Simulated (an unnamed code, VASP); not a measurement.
# Two plane-wave programs on Fe3Co

File POSCAR:

```
Fe3Co
1.0
    4.0235794450      0.0000000000      0.0000000000
    0.0000000000      4.0235794450      0.0000000000
    0.0000000000      0.0000000000      2.8277051700
Fe Co
3 1
Direct
    0.5000000000      0.5000000000      0.0000000000
    0.5000000000      0.0000000000      0.5000000000
    0.0000000000      0.5000000000      0.5000000000
    0.0000000000      0.0000000000      0.0000000000
```

INCAR.step1

```
ALGO     = Normal         # electronic algorithm
EDIFF    = 1E-4           # SCF threshold, eV
ENCUT    = 520            # plane-wave cutoff, eV
GGA      = PE             # functional
ISMEAR   = 0              # smearing method
ISPIN    = 2              # spin polarisation
LASPH    = T              # aspherical terms in the spheres
LCHARG   = F              # write CHGCAR
LMAXMIX  = 4              # l up to which the mixer works
LREAL    = F              # projectors in reciprocal space
LWAVE    = T              # write WAVECAR
MAGMOM   = 2.96 3.16 3.16 2.11 # initial moments
NBANDS   = 28             # bands
NELM     = 150            # most SCF steps
PREC     = Accurate       # precision mode
SIGMA    = 0.1            # smearing width, eV
```

Contents of INCAR.step2:

```
ALGO     = Normal         # electronic algorithm
EDIFF    = 1E-6           # SCF threshold, eV
ENCUT    = 520            # plane-wave cutoff, eV
ISIF     = 2              # what is computed and relaxed
ISMEAR   = 0              # smearing method
ISPIN    = 2              # spin polarisation
ISTART   = 1            
LASPH    = T              # aspherical terms in the spheres
LCHARG   = F              # write CHGCAR
LMAXMIX  = 4              # l up to which the mixer works
LMIXTAU  = T            
LORBIT   = 11             # projections on sites
LREAL    = F              # projectors in reciprocal space
LWAVE    = F              # write WAVECAR
MAGMOM   = 2.96 3.16 3.16 2.11 # initial moments
METAGGA  = R2SCAN         # meta-GGA
NBANDS   = 28             # bands
NELM     = 150            # most SCF steps
PREC     = Accurate       # precision mode
SIGMA    = 0.1            # smearing width, eV
```

The input KPOINTS:

```
k-points
0
Gamma
  6 6 8
```

Input for the unnamed code:

```yaml
crystal:
  lattice:
    - [4.023579445, 0.0, 0.0]
    - [0.0, 4.023579445, 0.0]
    - [0.0, 0.0, 2.82770517]
  atoms:
    - { symbol: Fe, position: [0.5, 0.5, 0.0], spin: 2.96 }
    - { symbol: Fe, position: [0.5, 0.0, 0.5], spin: 3.16 }
    - { symbol: Fe, position: [0.0, 0.5, 0.5], spin: 3.16 }
    - { symbol: Co, position: [0.0, 0.0, 0.0], spin: 2.11 }
basis:
  ecutwfc: 500
kpoints:
  mp_grid: { grid: [6, 6, 8] }
hamiltonian:
  xc: r2scan
scf:
  occupations: { method: gaussian, width: 0.1 }
output:
  forces: true
  stress: true
  eigenvalues: true
  populations: true
magnetization:
  spin_polarized: true
```

Alike in both runs: task single point; functional r2SCAN; k mesh 6 × 6 × 8; occupations gaussian, width 0.1 eV; collinear spin.

```csv
,VASP,unnamed code
version,VASP 6.6.1,unnamed code
potentials or method,"VASP PAW PBE potentials, release 64 (Fe, Co)","scalar-relativistic, plane waves, PAW"
plane-wave cutoff (eV),520,500
valence electrons in the cell,33,65
```

```tsv
	VASP	unnamed code	unnamed code less VASP
gap on the k mesh at the Fermi level (eV)	none	none	-
pressure (GPa)	-0.1	0.1	+0.20
traceless stress, the component that is largest in VASP (GPa)	0.21	0.18	-0.027
net moment per atom (μB)	2.43	2.43	+0.003
size of the moment on the site where the two differ most (μB)	1.81	1.92	+0.108
```

VASP's potentials were made for PBE, not for r2SCAN. Site moments also hang on the region over which each program counts them. A gap of «none» marks a metal or a gap that the smearing closes. VASP's potentials hold 33 valence electrons a cell and the unnamed code's 65, so a difference there can come from the potentials and not from the codes. The unnamed code's warnings: stability check not made.

How long it took:

|  | unnamed code | VASP |
| --- | --- | --- |
| wall time | 30 s | not given |
| run on | 1 thread | 1 core |
| processor | Intel Xeon 6975P-C (Granite Rapids) | AMD EPYC 9R45 (Zen 5) |
| launch command | `dft run input.yaml --threads 1 --pin off --max-ram 2560MiB --backend cpu --events-out ev --progress --plain --runs-dir out` | `mpirun -np 1 vasp_std > vasp.out` |

Each run was timed once on a shared host, so it is rough. A run may also have computed things that aren't shown. The unnamed code was a development build.
